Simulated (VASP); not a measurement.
Y2Se, 3 atoms in the cell. Symmetry: Pmmm, No. 47, orthorhombic system. The conventional cell has a = 3.584 Å, b = 3.772 Å, c = 7.462 Å, α = 90.00°, β = 90.00°, γ = 90.00°. Within 3.6 Å of Y (site symmetry mm2) lie 2 Se at 2.74 Å and 3 Y at 3.50 to 3.58 Å. Se (site symmetry mmm) has 4 Y at 2.74 Å and 2 Se at 3.58 Å within 3.6 Å. The cell was generated, and may not be a known phase.

```yaml
Program: VASP 6.6.1
Task: single point
Functional: PBE
Potentials_or_basis: VASP PAW PBE potentials, release 64 (Y_sv, Se)
Cutoff: 500 eV
k_mesh: 6 × 6 × 3
Occupations: gaussian, width 0.2 eV
Spin: no spin polarisation
Dipole_correction: no
Further_INCAR_settings: ALGO = Normal; EDIFF = 1e-06; NBANDS = 21
```

Potentials or basis: VASP PAW PBE potentials, release 64 (Y_sv, Se).

Launch:

```sh
$ cat potpaw_PBE.64/Y_sv/POTCAR potpaw_PBE.64/Se/POTCAR > POTCAR
$ mpirun -np 1 vasp_std > vasp.out
```

Hardware: 1 thread of Intel Xeon 8481C (shared host).

Problem. Estimate the wall time of this run.

Solution. Run time: 52 s on 1 thread of Intel Xeon 8481C, on a shared host, peak memory 0.24 GiB. Counts: scf iterations 14, k points 32.
